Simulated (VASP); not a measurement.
AlP:

```
CELL_PARAMETERS angstrom
0.00000 2.68448 2.79175
2.68448 0.00000 2.79175
2.68448 2.68448 0.00000
ATOMIC_POSITIONS crystal
Al 0.00000 0.00000 0.00000
P 0.25000 0.25000 0.25000
```

This cell differs from its parent crystal: epitaxial xy strain -2.0%.

Base run:

| Property | Result |
| --- | --- |
| Program | VASP 6.6.1 |
| Functional | PBE |
| Potentials or basis | VASP PAW PBE potentials, release 64 (Al, P) |
| Cutoff | 500 eV |
| k mesh | 8 × 8 × 8 |
| Occupations | fermi-dirac, width 0.02 eV |
| Spin | no spin polarisation |

Its results: band gap on the k mesh 1.42 eV (least direct gap 3.32 eV); pressure 3.2 GPa.

**Question.** The run is repeated on the same cell with these changes: k mesh from 8 × 8 × 8 to 4 × 4 × 4; occupations from fermi-dirac, width 0.02 eV to gaussian, width 0.01 eV. What comes out?

**Answer.** Band gap on the k mesh 1.40 eV (least direct gap 3.31 eV); pressure 3.6 GPa.

Caveats: some runs use coarse meshes; the cell stands under pressure (at least some runs).

A k mesh can miss the band edges.

Run times: of two timed runs behind this (PBE single point; inputs of 2 atoms), the shorter took 11 s of wall time and the longer 34 s, on one MPI rank of Intel Xeon 8259CL. Launch command: `mpirun -np 1 vasp_std > vasp.out`. The hosts were shared with other jobs, which can slow a run.
